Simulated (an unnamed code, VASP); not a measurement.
**CdH2O2: VASP beside the unnamed code**

INCAR

```
SYSTEM = CdH2O2
ALGO = Normal
EDIFF = 1E-7
ENCUT = 520
GGA = PS
ISIF = 2
ISMEAR = 0
LASPH = .TRUE.
LCHARG = .FALSE.
LREAL = .FALSE.
LWAVE = .FALSE.
NBANDS = 21
NELM = 80
PREC = Accurate
SIGMA = 0.05
```

The input KPOINTS:

```
k-points
0
G
  12 12 8
  0 0 0
```

The input POSCAR:

```
CdH2O2
1.0
    3.6146065737      0.0000000000      0.0000000000
   -1.8073032868      3.1303411175      0.0000000000
    0.0000000000      0.0000000000      4.3919288724
Cd H O
1 2 2
Direct
    0.0000000000      0.0000000000      0.0000000000
    0.6666666667      0.3333333333      0.5509607200
    0.3333333333      0.6666666667      0.4490392800
    0.6666666667      0.3333333333      0.7593720000
    0.3333333333      0.6666666667      0.2406280000
```

Input for the unnamed code:

```yaml
crystal:
  lattice:
    - [3.6146065737, 0.0, 0.0]
    - [-1.8073032868, 3.1303411175, 0.0]
    - [0.0, 0.0, 4.3919288724]
  atoms:
    - { symbol: Cd, position: [0.0, 0.0, 0.0] }
    - { symbol: H, position: [0.6666666667, 0.3333333333, 0.55096072] }
    - { symbol: H, position: [0.3333333333, 0.6666666667, 0.44903928] }
    - { symbol: O, position: [0.6666666667, 0.3333333333, 0.759372] }
    - { symbol: O, position: [0.3333333333, 0.6666666667, 0.240628] }
basis:
  ecutwfc: 420
kpoints:
  mp_grid: { grid: [12, 12, 8] }
hamiltonian:
  xc: pbesol
scf:
  occupations: { method: gaussian, width: 0.05 }
output:
  forces: true
  stress: true
  eigenvalues: true
```

Alike in both runs: task single point; functional PBEsol; k mesh 12 × 12 × 8; occupations gaussian, width 0.05 eV; no spin polarisation.

```csv
,VASP,unnamed code
version,VASP 6.6.1,unnamed code
potentials or method,"VASP PAW PBE potentials, release 64 (Cd, H, O)","scalar-relativistic, plane waves, PAW"
plane-wave cutoff (eV),520,420
valence electrons in the cell,26,34
```

```tsv
	VASP	unnamed code	unnamed code less VASP
gap on the k mesh at the Fermi level (eV)	1.60	1.61	+0.010
least direct gap on the mesh (eV)	2.09	2.10	+0.008
pressure (GPa)	4.8	3.8	-1.01
traceless stress, the component that is largest in VASP (GPa)	18.22	17.21	-1.010
rms of the force components (eV/Å)	2.001	1.867	-0.1345
```

VASP's potentials were made for PBE, not for PBEsol. Atom by atom the forces differ by 0.136 eV/Å (rms over components). VASP's potentials hold 26 valence electrons a cell and the unnamed code's 34, so a difference there can come from the potentials and not from the codes.
